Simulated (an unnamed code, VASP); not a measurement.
**Two plane-wave programs on Co**

The input INCAR:

```
SYSTEM = Co
PREC = Accurate
ENCUT = 520
EDIFF = 1E-6
ISMEAR = 0
SIGMA = 0.1
LREAL = .False.
LASPH = .True.
NELM = 150
ALGO = Normal
ISIF = 2
LWAVE = .False.
LCHARG = .False.
ISPIN = 2
MAGMOM = 3 3
LORBIT = 11
LMAXMIX = 4
GGA = PS
NBANDS = 20
```

File KPOINTS:

```
regular mesh
0
Gamma
  12 12 4
  0 0 0
```

The input POSCAR:

```
Co
1.0
    2.4432292639      0.0000000000      0.0000000000
   -1.2216146320      2.1158986098      0.0000000000
    0.0000000000      0.0000000000      3.9901792929
Co
2
Direct
    0.3333333333      0.6666666667      0.2500000000
    0.6666666667      0.3333333333      0.7500000000
```

Input for the unnamed code:

```yaml
crystal:
  lattice:
    - [2.4432292639, 0.0, 0.0]
    - [-1.221614632, 2.1158986098, 0.0]
    - [0.0, 0.0, 3.9901792929]
  atoms:
    - { symbol: Co, position: [0.3333333333, 0.6666666667, 0.25], spin: 3.0 }
    - { symbol: Co, position: [0.6666666667, 0.3333333333, 0.75], spin: 3.0 }
basis:
  ecutwfc: 420
kpoints:
  mp_grid: { grid: [12, 12, 4] }
hamiltonian:
  xc: pbesol
scf:
  occupations: { method: gaussian, width: 0.1 }
  lower_state_search: "off"
output:
  forces: true
  stress: true
  eigenvalues: true
  populations: true
magnetization:
  spin_polarized: true
```

Alike in both runs: task single point; functional PBEsol; k mesh 12 × 12 × 4; occupations gaussian, width 0.1 eV; collinear spin.

```csv
,VASP,unnamed code
version,VASP 6.6.1,unnamed code
potentials or method,"VASP PAW PBE potentials, release 64 (Co)","scalar-relativistic, plane waves, PAW"
plane-wave cutoff (eV),520,420
valence electrons in the cell,18,34
```

|  | VASP | unnamed code | unnamed code less VASP |
| --- | --- | --- | --- |
| gap on the k mesh at the Fermi level (eV) | none | none | - |
| pressure (GPa) | 0.3 | 1.4 | +1.10 |
| traceless stress, the component that is largest in VASP (GPa) | -2.88 | -2.80 | +0.074 |
| net moment per atom (μB) | 1.56 | 1.57 | +0.012 |
| size of the moment on the site where the two differ most (μB) | 1.56 | 1.63 | +0.069 |

VASP's potentials were made for PBE, not for PBEsol. Site moments also hang on the region over which each program counts them. A gap of «none» marks a metal or a gap that the smearing closes. VASP's potentials hold 18 valence electrons a cell and the unnamed code's 34, so a difference there can come from the potentials and not from the codes.

The k mesh is coarse, so the values compare programs but aren't converged.

Cost of the runs:

|  | unnamed code | VASP |
| --- | --- | --- |
| wall time | 3.5 s | not given |
| run on | 1 thread | 1 core |
| processor | Intel Xeon Platinum 8488C (Sapphire Rapids) | Intel Xeon 6975P-C (Granite Rapids) |
| launch command | `dft run input.yaml --threads 1 --pin off --max-ram 2560MiB --backend cpu --events-out ev --progress --plain --runs-dir out` | `mpirun -np 1 vasp_std > vasp.out` |

Each run was timed once on a host shared with other jobs, which can slow it. A time includes anything else that the run computed. The unnamed code was a development build. These times show the scale of the cost.
